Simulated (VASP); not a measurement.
# Si16HC16 (a cell with a defect) in VASP: further runs

Si16HC16 (a cell with a defect) is run at these levels: LDA, PBE; tasks: single point.

Program: VASP 6.6.1. These are calculated values, not measurements. Logs are shortened: lines on timing, memory, paths and dates and some standing lists are left out, and cuts for length are marked.

### Step 1. The cell of the first run

The cell holds a defect, 33 atoms: a = 6.188 Å, b = 6.188 Å, c = 10.129 Å, α = 90.00°, β = 90.00°, γ = 120.00°.

### Step 2. Single point, LDA

INCAR reads:

```
SYSTEM = Si16HC16
PREC = Accurate
ENCUT = 520
EDIFF = 1E-6
ISMEAR = -1
SIGMA = 0.01
LREAL = Auto
LASPH = .TRUE.
NELM = 120
ALGO = Normal
ISIF = 2
LWAVE = .FALSE.
LCHARG = .FALSE.
GGA = CA
NELECT = 128.0
NBANDS = 86
GGA_COMPAT = .FALSE.
```

KPOINTS reads:

```
Automatic mesh
0
Gamma
  1 1 1
  0.25 0.25 0.25
```

POSCAR reads:

```
Si16HC16
1.0
    6.1879230300      0.0000000600      0.0000000000
   -3.0939615600      5.3588985100      0.0000000000
    0.0000000000      0.0000000000     10.1287833600
Si C H
16 16 1
Direct
    0.3365109900      0.1628678500      0.9400190200
    0.1659490400      0.3327905200      0.4346895800
    0.0170370700      0.0177974500      0.6873002100
   -0.0003771900     -0.0015221400      0.1874019600
    0.3348415300      0.6646076700      0.9386383800
    0.1681430100      0.8325327900      0.4363885200
    0.0075838000      0.4904232900      0.6861999500
   -0.0012953300      0.5000987400      0.1868479300
    0.8347491800      0.1645364800      0.9385998600
    0.6663593500      0.3306957600      0.4362924400
    0.5045963500     -0.0063055400      0.6851893200
    0.4998882500     -0.0012540300      0.1879972400
    0.8329838500      0.6664491500      0.9397840600
    0.6662891800      0.8326917300      0.4362911400
    0.4795854000      0.4806382200      0.6874037400
    0.5002551000      0.4991342800      0.1873666800
    0.3401584500      0.1577625200      0.7521849100
    0.1652198300      0.3337427300      0.2479794300
    0.0023692600     -0.0005262100      0.5011068300
    0.0013305800     -0.0010692700     -0.0007101900
    0.3375063600      0.6620834900      0.7510934800
    0.1655681100      0.8334229700      0.2496888500
    0.0009120200      0.4979068500      0.5004963500
   -0.0004243800      0.5000031700     -0.0018566300
    0.8363933300      0.1608763600      0.7510708600
    0.6653404600      0.3331991000      0.2496348000
    0.5012916000     -0.0022749200      0.5000899100
    0.5017897400     -0.0022943000      0.0008260500
    0.8382573600      0.6589918100      0.7457906200
    0.6659815800      0.8328630600      0.2497459600
    0.4997733900      0.4967360900      0.5011486300
    0.5006169300      0.4981015100     -0.0007760400
    0.8060361000      0.6875417100      0.6384776800
```

Potentials or basis: VASP PAW LDA potentials, release 64 (Si, C, H).

Run with:

```
$ cat potpaw_LDA.64/Si/POTCAR potpaw_LDA.64/C/POTCAR potpaw_LDA.64/H/POTCAR > POTCAR
$ mpirun -np 1 vasp_std > vasp.out
```

OUTCAR:

```text
SYSTEM = Si16HC16
   PREC = Accurate
   ENCUT = 520
   EDIFF = 1E-6
   ISMEAR = -1
   LREAL = Auto
   LASPH = .TRUE.
   NELM = 120
   ISIF = 2
   GGA = CA
   NELECT = 128.0

 ion  position               nearest neighbor table
   1  0.337  0.163  0.940-  28 1.87  20 1.89  32 1.89  17 1.90  12 3.06  15 3.08   9 3.08   5 3.08
                             3 3.08  16 3.09   4 3.09  13 3.09  13 3.09   5 3.11   9 3.11
   2  0.166  0.333  0.435-  23 1.89  18 1.89  19 1.91  31 1.91   7 3.06  15 3.06   3 3.07   4 3.08
                            16 3.08   8 3.08  10 3.09   6 3.09  14 3.09  14 3.09   6 3.10  10 3.10
   3  0.017  0.018  0.687-  25 1.85  17 1.86  33 1.86  19 1.89  29 2.01  15 2.86   7 2.95   2 3.07
                             1 3.08  11 3.09   9 3.10  11 3.10   6 3.12
   4  1.000  0.998  0.187-  22 1.88  30 1.90  18 1.90  20 1.91  13 3.08   2 3.08   8 3.08   9 3.08
                             1 3.09  14 3.09  16 3.09  12 3.09   6 3.09  12 3.09  16 3.10   8 3.11
   5  0.335  0.665  0.939-  32 1.88  28 1.89  24 1.90  21 1.90  13 3.08   1 3.08  16 3.08   8 3.09
                             9 3.09   9 3.09  12 3.10  15 3.10   7 3.10   1 3.11  13 3.11  11 3.11
   6  0.168  0.833  0.436-  22 1.89  27 1.90  19 1.90  23 1.91  12 3.08  14 3.08  10 3.08   2 3.09
                             8 3.09   4 3.09  11 3.10   2 3.10  10 3.11  14 3.11   3 3.12   7 3.13
   7  0.008  0.490  0.686-  23 1.88  25 1.88  21 1.89  29 1.91  15 2.95   3 2.95   2 3.06  11 3.09
                            11 3.10   9 3.10   5 3.10  10 3.12   6 3.13
   8  0.999  0.500  0.187-  18 1.89  22 1.90  26 1.90  24 1.91  13 3.07   4 3.08  16 3.08   2 3.08
                            10 3.09   9 3.09   6 3.09   5 3.09  12 3.09  12 3.09  16 3.11   4 3.11
   9  0.835  0.165  0.939-  20 1.88  28 1.89  24 1.90  25 1.90  13 3.08   1 3.08   4 3.08   8 3.09
                             5 3.09   5 3.09   7 3.10   3 3.10  12 3.10   1 3.11  13 3.11  11 3.12
  10  0.666  0.331  0.436-  26 1.89  27 1.90  31 1.90  23 1.91  12 3.08  14 3.08   6 3.08   2 3.09
                             8 3.09  16 3.09  11 3.10   2 3.10   6 3.11  14 3.11  15 3.12   7 3.12
  11  0.505  0.994  0.685-  27 1.88  17 1.89  21 1.90  25 1.90  14 3.06   7 3.09  15 3.09   3 3.09
                             7 3.10   6 3.10   3 3.10  15 3.10  10 3.10   5 3.11   9 3.12
  12  0.500  0.999  0.188-  30 1.89  28 1.90  22 1.90  26 1.90   1 3.06  10 3.08   6 3.08  14 3.08
                            16 3.09   4 3.09   8 3.09   8 3.09   4 3.09  16 3.10   5 3.10   9 3.10
  13  0.833  0.666  0.940-  24 1.88  32 1.88  20 1.88  29 1.97   8 3.07   4 3.08   9 3.08   5 3.08
                            16 3.08   1 3.09   1 3.09   5 3.11   9 3.11
  14  0.666  0.833  0.436-  27 1.88  30 1.89  31 1.92  19 1.92  11 3.06  10 3.08   6 3.08  12 3.08
                             4 3.09  16 3.09   2 3.09   2 3.09   6 3.11  10 3.11
  15  0.480  0.481  0.687-  33 1.84  21 1.85  17 1.86  31 1.89  29 2.01   3 2.86   7 2.95   2 3.06
                             1 3.08  11 3.09   5 3.10  11 3.10  10 3.12
  16  0.500  0.499  0.187-  26 1.88  30 1.90  18 1.90  32 1.91  13 3.08   2 3.08   5 3.08   8 3.08
                             1 3.09   4 3.09  14 3.09  12 3.09  10 3.09  12 3.10   4 3.10   8 3.11
  17  0.340  0.158  0.752-  15 1.86   3 1.86  11 1.89   1 1.90
  18  0.165  0.334  0.248-   8 1.89   2 1.89  16 1.90   4 1.90
  19  0.002  0.999  0.501-   3 1.89   6 1.90   2 1.91  14 1.92
  20  0.001  0.999  0.999-  13 1.88   9 1.88   1 1.89   4 1.91
  21  0.338  0.662  0.751-  15 1.85   7 1.89  11 1.90   5 1.90
  22  0.166  0.833  0.250-   4 1.88   6 1.89   8 1.90  12 1.90
  23  0.001  0.498  0.500-   7 1.88   2 1.89  10 1.91   6 1.91
  24  1.000  0.500  0.998-  13 1.88   5 1.90   9 1.90   8 1.91
  25  0.836  0.161  0.751-   3 1.85   7 1.88  11 1.90   9 1.90
  26  0.665  0.333  0.250-  16 1.88  10 1.89   8 1.90  12 1.90
  27  0.501  0.998  0.500-  11 1.88  14 1.88  10 1.90   6 1.90
  28  0.502  0.998  0.001-   1 1.87   9 1.89   5 1.89  12 1.90
  29  0.838  0.659  0.746-  33 1.13   7 1.91  13 1.97  15 2.01   3 2.01
  30  0.666  0.833  0.250-  12 1.89  14 1.89   4 1.90  16 1.90
  31  0.500  0.497  0.501-  15 1.89  10 1.90   2 1.91  14 1.92
  32  0.501  0.498  0.999-  13 1.88   5 1.88   1 1.89  16 1.91
  33  0.806  0.688  0.638-  29 1.13  15 1.84   3 1.86

  LATTYP: Found a hexagonal cell.
 ALAT       =     6.1879230300
 C/A-ratio  =     1.6368631786

  Lattice vectors:

 A1 = (   6.1879230300,   0.0000000600,   0.0000000000)
 A2 = (  -3.0939615600,   5.3588985100,   0.0000000000)
 A3 = (   0.0000000000,   0.0000000000,  10.1287833600)

Analysis of symmetry for initial positions (statically):
=====================================================================
 Subroutine PRICEL returns:
 Original cell was already a primitive cell.

 Routine SETGRP: Setting up the symmetry group for a
 hexagonal supercell.

 Subroutine GETGRP returns: Found  1 space group operations
 (whereof  1 operations were pure point group operations)
 out of a pool of 24 trial point group operations.

The static configuration has the point symmetry C_1 .

Analysis of symmetry for dynamics (positions and initial velocities):
=====================================================================
 Subroutine PRICEL returns:
 Original cell was already a primitive cell.

 Routine SETGRP: Setting up the symmetry group for a
 hexagonal supercell.

 Subroutine GETGRP returns: Found  1 space group operations
 (whereof  1 operations were pure point group operations)
 out of a pool of 24 trial point group operations.

The dynamic configuration has the point symmetry C_1 .

 Subroutine INISYM returns: Found  1 space group operations
 (whereof  1 operations are pure point group operations),
[... 98 lines left out ...]
     0.161605112  0.093302757  0.000000000     1.000000000  0.000000000  0.000000000
    -0.000000002  0.186605511  0.000000000     0.000000000  1.000000000  0.000000000
     0.000000000  0.000000000  0.098728541     0.000000000  0.000000000  1.000000000

  Length of vectors
     0.186605511  0.186605511  0.098728541

  Shift w.r.t. Gamma in fractional coordinates (k-lattice)
     0.250000000  0.250000000  0.250000000

 Subroutine IBZKPT returns following result:
 ===========================================

 Found      6 irreducible k-points:

 Following reciprocal coordinates:
            Coordinates               Weight
  0.250000  0.250000  0.250000      2.000000
 -0.250000  0.500000  0.250000      2.000000
  0.500000  0.250000  0.250000      2.000000
 -0.250000 -0.250000  0.250000      2.000000
  0.250000  0.500000  0.250000      2.000000
  0.500000 -0.250000  0.250000      2.000000
   k-points           NKPTS =      6   k-points in BZ     NKDIM =      6   number of bands    NBANDS=     86
   number of dos      NEDOS =    301   number of ions     NIONS =     33
   total plane-waves  NPLWV = 184320
   dimension x,y,z NGX =    48 NGY =   48 NGZ =   80
   dimension x,y,z NGXF=    96 NGYF=   96 NGZF=  160
   ions per type =              16  16   1
   NGX,Y,Z   is equivalent  to a cutoff of  12.90, 12.90, 13.13 a.u.
   NGXF,Y,Z  is equivalent  to a cutoff of  25.79, 25.79, 26.26 a.u.
 SYSTEM =  Si16HC16
   PREC   = accura    normal or accurate (medium, high low for compatibility)
   ISTART =      0    job   : 0-new  1-cont  2-samecut
   ICHARG =      2    charge: 1-file 2-atom 10-const
   ISPIN  =      1    spin polarized calculation?
   LNONCOLLINEAR =      F non collinear calculations
   LSORBIT =      F    spin-orbit coupling
   LASPH  =      T    aspherical Exc in radial PAW
   ENCUT  =  520.0 eV  38.22 Ry    6.18 a.u.  11.51 11.51 18.83*2*pi/ulx,y,z
   NELM   =    120;   NELMIN=  2; NELMDL= -5     # of ELM steps
   EDIFF  = 0.1E-05   stopping-criterion for ELM
   LREAL  =      T    real-space projection
   EDIFFG = 0.1E-04   stopping-criterion for IOM
   NSW    =      0    number of steps for IOM
   IBRION =     -1    ionic relax: 0-MD 1-quasi-New 2-CG
   NFREE  =      0    steps in history (QN), initial steepest desc. (CG)
   ISIF   =      2    stress and relaxation
   ISYM   =      2    0-nonsym 1-usesym 2-fastsym
   POTIM  = 0.5000    time-step for ionic-motion
   TEBEG  =    0.0;   TEEND  =   0.0 temperature during run
   PSTRESS=    0.0 pullay stress
   NELECT =     128.0000    total number of electrons
   NUPDOWN=      -1.0000    fix difference up-down
   EMIN   =  10.00;   EMAX   =-10.00  energy-range for DOS
   EFERMI =   0.00;   METHOD = LEGACY
   ISMEAR =    -1;   SIGMA  =   0.01  broadening in eV -4-tet -1-fermi 0-gaus
   EFERMI_NEDOS =   21; number of points for ismear=-14 and -15
   IALGO  =     38    algorithm
   IMIX   =      4    mixing-type and parameters
     AMIX     =   0.40;   BMIX     =  1.00
     AMIX_MAG =   1.60;   BMIX_MAG =  1.00
  volume/ion in A,a.u.               =      10.18        68.68
  Fermi-wavevector in a.u.,A,eV,Ry     =   1.186913  2.242940 19.167379  1.408763
  Thomas-Fermi vector in A             =   2.323076
   LORBIT       =      0    0 simple, 1 ext, 2 COOP (PROOUT), +10 PAW based schemes
   GGA     = CA    functional components
   LHFCALC =     F    Hartree Fock is set to
   AEXX    =    0.0000 exact exchange contribution
   IVDW    =     0    specifies the selected vdW correction
   LEPSILON=     F    determine dielectric tensor
   LRPA    =     F    only Hartree local field effects (RPA)
 non-spin polarized calculation
  energy-cutoff  :      520.00
  volume of cell :      335.88
 maximum number of plane-waves:      9024
 NGX is ok and might be reduce to    48

 number of electron     128.0000003 magnetization

 Free energy of the ion-electron system (eV)
  ---------------------------------------------------
  ext. energy  EPLUGINS =         0.00000000
  ---------------------------------------------------
  free energy    TOTEN  =      -282.92447552 eV

  energy without entropy =     -282.92447552  energy(sigma->0) =     -282.92447552

 E-fermi :   7.5950     XC(G=0): -11.5034

 val. band max:        7.3061488927   @ k =  -0.2500  -0.2500   0.2500
 cond. band min:      11.2052567036   @ k =   0.5000   0.2500   0.2500
 fundamental gap:      3.8991078109
 Fermi energy:         7.5949685632

 k-point     1 :       0.2500    0.2500    0.2500
  band No.  band energies     occupation
      1      -6.9803      2.00000
      2      -6.0968      2.00000
      3      -5.7870      2.00000
      4      -5.4337      2.00000
      5      -5.0087      2.00000
      6      -4.8362      2.00000
[... 463 lines left out ...]
     75      13.3672      0.00000
     76      13.4598      0.00000
 [bands above 76 left out]

------------------------ aborting loop because EDIFF is reached ----------------------------------------

  FORCE on cell =-STRESS in cart. coord.  units (eV):
  Direction    XX          YY          ZZ          XY          YZ          ZX
  --------------------------------------------------------------------------------------
  -------------------------------------------------------------------------------------
  Total      -27.6660078    -28.3871689    -21.7005041     -0.5099395      0.3560575     -0.7652723
  in kB     -131.9712583   -135.4113114   -103.5148567     -2.4324923      1.6984510     -3.6504705
  external PRESSURE =    -123.6324755 kB  Pullay stress =       0.0000000 kB

 VOLUME and BASIS-vectors are now :
 -----------------------------------------------------------------------------
  energy-cutoff  :      520.00
  volume of cell :      335.88
      direct lattice vectors                 reciprocal lattice vectors
     6.187923030  0.000000060  0.000000000     0.161605112  0.093302757  0.000000000
    -3.093961560  5.358898510  0.000000000    -0.000000002  0.186605511  0.000000000
     0.000000000  0.000000000 10.128783360     0.000000000  0.000000000  0.098728541

 POSITION                                       TOTAL-FORCE (eV/Angst)
 -----------------------------------------------------------------------------------
      1.57840      0.87279      9.52125        -0.117376      0.057328     -0.017797
     -0.00276      1.78339      4.40288         0.107100     -0.040403     -0.014983
      0.05036      0.09537      6.96151         0.047495     -0.137322      0.019999
      3.09634      5.35074      1.89815        -0.100737      0.067959     -0.022487
      0.01570      3.56157      9.50726        -0.104645      0.059740      0.018053
     -1.53537      4.46146      4.42008         0.096623     -0.055274     -0.005526
[... 25 lines left out ...]
      1.55667      2.66928     10.12092         0.073737     -0.035022      0.046398
      2.86046      3.68447      6.46700         0.104467     -0.012898     -0.239754
 -----------------------------------------------------------------------------------
    total drift:                               -0.020184      0.036736     -0.010553

  FREE ENERGIE OF THE ION-ELECTRON SYSTEM (eV)
  ---------------------------------------------------
  free  energy   TOTEN  =      -282.9244755239 eV

  energy  without entropy=     -282.9244755239  energy(sigma->0) =     -282.92447552
```

It took 4.9 min on 1 thread of Intel Xeon 8481C, shared host; peak memory 0.39 GiB.

What came out:

```yaml
Free_energy: -282.9245 eV
Largest_force: 0.289 eV/Å
```

Forces in eV/Å, atoms in the order of the input:
```
Si  -0.117  0.057 -0.018
Si   0.107 -0.040 -0.015
Si   0.047 -0.137  0.020
Si  -0.101  0.068 -0.022
Si  -0.105  0.060  0.018
Si   0.097 -0.055 -0.006
Si   0.132 -0.049 -0.021
Si  -0.082  0.053 -0.020
Si  -0.106  0.062  0.024
Si   0.096 -0.054  0.003
Si   0.093 -0.040 -0.006
Si  -0.080  0.063 -0.025
Si  -0.104  0.040 -0.005
Si   0.084 -0.044 -0.018
Si   0.107  0.012  0.015
Si  -0.093  0.071 -0.026
C   -0.190  0.106  0.011
C    0.162 -0.108  0.021
C   -0.082 -0.005  0.033
C    0.064 -0.069  0.027
C   -0.196  0.086 -0.048
C    0.164 -0.094 -0.002
C   -0.086  0.049  0.014
C    0.088 -0.068  0.006
C   -0.173  0.100 -0.041
C    0.167 -0.092  0.000
C   -0.084  0.034  0.018
C    0.080 -0.065  0.022
C   -0.160  0.159  0.180
C    0.165 -0.096  0.024
C   -0.073  0.043  0.033
C    0.074 -0.035  0.046
H    0.104 -0.013 -0.240
```

Caveat: the k points lie up to 0.59 Å⁻¹ apart; the cell carries a net charge on a neutralising background, which shifts energy and pressure; the cell is charged against a uniform background, so pressure and absolute levels hang on convention.

### Step 3. Single point, PBE

INCAR reads:

```
PREC = Accurate
ENCUT = 520
EDIFF = 1E-6
ISMEAR = -1
SIGMA = 0.01
LREAL = Auto
LASPH = T
NELM = 120
ALGO = Normal
ISIF = 2
LWAVE = F
LCHARG = F
GGA = PE
NELECT = 128.0
NBANDS = 86
GGA_COMPAT = F
```

KPOINTS is that of step 2.

POSCAR reads:

```
Si16HC16
1.0
    6.1879230300      0.0000000600      0.0000000000
   -3.0939615600      5.3588985100      0.0000000000
    0.0000000000      0.0000000000     10.1287833600
Si C H
16 16 1
Direct
    0.3339534441      0.1630415240      0.9394212179
    0.1681865681      0.3351843642      0.4387941614
   -0.0016437868     -0.0022390795      0.6881472090
    0.0038054275      0.0032090549      0.1870267072
    0.3338091264      0.6661133763      0.9393601049
    0.1698873865      0.8356448590      0.4355357246
   -0.0023753476      0.4956886187      0.6880068170
    0.0036529045      0.5025155813      0.1870664948
    0.8351797129      0.1654324948      0.9378282329
    0.6733313516      0.3287576647      0.4313114265
    0.5028751431     -0.0013420725      0.6867796213
    0.5007435399      0.0011591878      0.1853282801
    0.8357379595      0.6658793674      0.9393915006
    0.6733111845      0.8471697964      0.4310046770
    0.4864334177      0.4900579785      0.7050884342
    0.5028333737      0.5021931214      0.1863591048
    0.3306002733      0.1567204489      0.7508060672
    0.1716137617      0.3382161439      0.2520122022
    0.0045166492      0.0019255822      0.5008876999
    0.0014326038      0.0004181829      0.0005676891
    0.3304751451      0.6656274556      0.7507155331
    0.1679860369      0.8361903069      0.2492829504
    0.0046967501      0.5019468077      0.5007882803
    0.0010891672      0.4991146959      0.0005769696
    0.8343032792      0.1635186687      0.7502519039
    0.6685413787      0.3352496705      0.2473656421
    0.5026699019      0.0011873652      0.5000134587
    0.5016766165     -0.0002694640     -0.0002402065
    0.8309069261      0.6617357921      0.7502358111
    0.6689745510      0.8378184344      0.2472401582
    0.5171158049      0.5096394276      0.4980852903
    0.5005032785      0.4992078064     -0.0003820795
    0.6857293016      0.6001755683      0.5688157003
```

Potentials or basis: VASP PAW PBE potentials, release 64 (Si, C, H).

Run with:

```
$ cat potpaw_PBE.64/Si/POTCAR potpaw_PBE.64/C/POTCAR potpaw_PBE.64/H/POTCAR > POTCAR
$ mpirun -np 1 vasp_std > vasp.out
```

It took 6.3 min on 1 thread of Intel Xeon 8481C, shared host; peak memory 0.47 GiB.

Results (log left out):

| Item | Value |
| --- | --- |
| Free energy | -257.4918 eV |
| Largest force | 0.378 eV/Å |

Forces in eV/Å, atoms in the order of the input:
```
Si  -0.109  0.059 -0.008
Si   0.099 -0.039  0.017
Si   0.082 -0.079  0.018
Si  -0.061  0.070 -0.010
Si  -0.131  0.084 -0.020
Si   0.076 -0.055 -0.013
Si   0.118 -0.033  0.015
Si  -0.077  0.058 -0.010
Si  -0.105  0.071  0.004
Si   0.101 -0.047  0.019
Si   0.105 -0.051  0.019
Si  -0.089  0.067 -0.015
Si  -0.081  0.072 -0.001
Si   0.090  0.062 -0.087
Si   0.196 -0.026  0.057
Si  -0.075  0.075  0.002
C   -0.153  0.070  0.002
C    0.157 -0.114  0.019
C   -0.067  0.083 -0.017
C    0.074 -0.067  0.031
C   -0.204  0.127 -0.001
C    0.164 -0.091  0.020
C   -0.126  0.047  0.008
C    0.098 -0.055  0.031
C   -0.163  0.087  0.001
C    0.167 -0.084  0.013
C   -0.099  0.052  0.023
C    0.088 -0.065  0.021
C   -0.167  0.105  0.094
C    0.147 -0.110  0.000
C    0.024 -0.115  0.075
C    0.084 -0.051  0.014
H   -0.166 -0.110 -0.321
```

Levels at points of the mesh, in eV from the Fermi level:
| k point | band 61 | band 62 | band 63 | band 64 | band 65 | band 66 | band 67 | band 68 |
| --- | --- | --- | --- | --- | --- | --- | --- | --- |
| (0.25, 0.25, 0.25) | -0.89 | -0.76 | -0.63 | -0.28 | 3.58 | 3.97 | 4.23 | 4.36 |

Caveat: the k points lie up to 0.59 Å⁻¹ apart; the cell carries a net charge on a neutralising background, which shifts energy and pressure; the cell is charged against a uniform background, so pressure and absolute levels hang on convention.
